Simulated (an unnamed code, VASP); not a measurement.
Ge7I: VASP beside the unnamed code

```
CELL_PARAMETERS angstrom
3.18711 1.84008 5.91497
-3.18711 1.84008 5.91497
0.00000 -3.68016 5.91497
ATOMIC_POSITIONS crystal
Ge 0.15328 0.84672 0.50000
Ge 0.50000 0.15328 0.84672
Ge 0.84672 0.50000 0.15328
Ge 0.84672 0.15328 0.50000
Ge 0.50000 0.84672 0.15328
Ge 0.15328 0.50000 0.84672
Ge 0.50000 0.50000 0.50000
I 0.00000 0.00000 0.00000
```

Alike in both runs: task relaxation of cell and atoms; functional PBE; k mesh 3 × 3 × 3; occupations gaussian, width 0.1 eV; no spin polarisation.

```csv
,VASP,unnamed code
version,VASP 6.6.1,unnamed code
potentials or method,"VASP PAW PBE potentials, release 64 (Ge_d, I), cutoff 600 eV","scalar-relativistic, plane waves, PAW"
valence electrons in the cell,105,115
```

|  | VASP | unnamed code | unnamed code less VASP |
| --- | --- | --- | --- |
| gap on the k mesh at the Fermi level, each at its own relaxed structure (eV) | none | none | - |
| relaxed volume (Å³/atom) | 32.91 | 31.93 | -0.981 |
| relaxed length of the cell vector where the two differ most in proportion (Å) | 6.656 | 6.537 | -0.1189 |

A gap of «none» marks a metal or a gap that the smearing closes. VASP's potentials hold 105 valence electrons a cell and the unnamed code's 115, so a difference there can come from the potentials and not from the codes.

The k mesh is coarse, so the values compare programs but aren't converged. Spin-orbit coupling is off throughout. Noted on VASP's run: the volume moved by over 15 %.

Cost of the runs:

|  | VASP | unnamed code |
| --- | --- | --- |
| wall time | not given | 102 s |
| run on | 1 core | 1 thread |
| processor | Intel Xeon 6975P-C (Granite Rapids) | Arm Neoverse V1 |
| launch command | `mpirun -np 1 vasp_std > vasp.out` | `dft run input.yaml --threads 1 --pin off --max-ram 2560MiB --backend cpu --events-out ev --progress --plain --runs-dir out` |

Each time is that of a single run on a host shared with other jobs, which can slow it. The unnamed code's time covers its whole relaxation, of 13 steps. The unnamed code was a development build.
